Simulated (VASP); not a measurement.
The system is I.

```
I
1.0
     2.53835   -3.70662    0.00000
     2.53835    3.70662    0.00000
    -1.62087    0.00000    2.38110
I
1
Direct
  0.50000 0.50000 0.50000
```

Base run:

- Program: VASP 6.6.1
- Functional: PBEsol
- Potentials or basis: VASP PAW PBE potentials, release 64 (I)
- Cutoff: 520 eV
- k mesh: 7 × 7 × 11
- Occupations: fermi-dirac, width 0.05 eV
- Spin: no spin polarisation

Its results: pressure -0.4 GPa.

Problem. The run is repeated on the same cell with these changes: spin from no spin polarisation to non-collinear spin, zero start, spin-orbit coupling; further incar settings from ALGO = Normal; EDIFF = 1e-06; NBANDS = 10 to ALGO = Normal; EDIFF = 1e-07; NBANDS = 18. What comes out?

Solution. Pressure 0.1 GPa; net moment 0.00 μB per cell.

Caveats: the PAW data sets were made with another functional, which shifts forces and pressure a little; an odd number of electrons without spin polarisation forces a metal (at least some runs); a magnetic or distorted state may lie lower (at least some runs).

Wall times: PBEsol single point, 35 s on one MPI rank of Intel Xeon Platinum 8488C (Sapphire Rapids); PBEsol single point with spin-orbit coupling, 2.1 min on one MPI rank of Intel Xeon 6975P-C (Granite Rapids). Each time covers all that its run computed. The hosts were shared with other jobs.
